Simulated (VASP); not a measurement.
Input of a VASP 6.6.1 run:

Contents of INCAR:

```
PREC = Accurate ; ENCUT = 500
EDIFF = 1E-6 ; ISMEAR = 0
SIGMA = 0.1 ; LREAL = False
LASPH = True ; NELM = 120
ALGO = Normal ; ISIF = 2
LWAVE = False ; LCHARG = False
GGA = PE ; NBANDS = 57
GGA_COMPAT = False
```

Contents of KPOINTS:

```
Automatic mesh
0
Gamma
  4 4 4
```

The input POSCAR:

```
Ag8S
1.0
   -2.9500000000      3.2000000000      4.3500000000
    2.9500000000     -3.2000000000      4.3500000000
    2.9500000000      3.2000000000     -4.3500000000
Ag S
8 1
Direct
    0.6250000000      0.3750000000      0.2500000000
    0.1250000000      0.3750000000      0.7500000000
    0.6250000000      0.8750000000      0.2500000000
    0.6250000000      0.3750000000      0.7500000000
    0.6250000000      0.8750000000      0.7500000000
    0.1250000000      0.8750000000      0.2500000000
    0.1250000000      0.8750000000      0.7500000000
    0.1250000000      0.3750000000      0.2500000000
    0.0000000000      0.0000000000      0.0000000000
```

Potentials or basis: VASP PAW PBE potentials, release 64 (Ag, S).

The run is started by

```sh
$ cat potpaw_PBE.64/Ag/POTCAR potpaw_PBE.64/S/POTCAR > POTCAR
$ mpirun -np 1 vasp_std > vasp.out
```

(1) Estimate the largest force.

(2) Predict the band gap on the k mesh.

(3) What does it give for the pressure?

## Answers

(1) 15.825 eV/Å.

(2) zero (bands 47 and 48 overlap by 0.68 eV).

(3) 28.9 GPa.

Caveat: the stress differs along the axes, from 22 to 35 GPa; forces of over 1 eV/Å act on the atoms, so gaps and moduli don't describe the material at rest.

Time and hardware: the PBE single point behind this (9 atoms in its input) took 3.2 min on one MPI rank of Intel Xeon 8481C. The host was shared with other jobs.
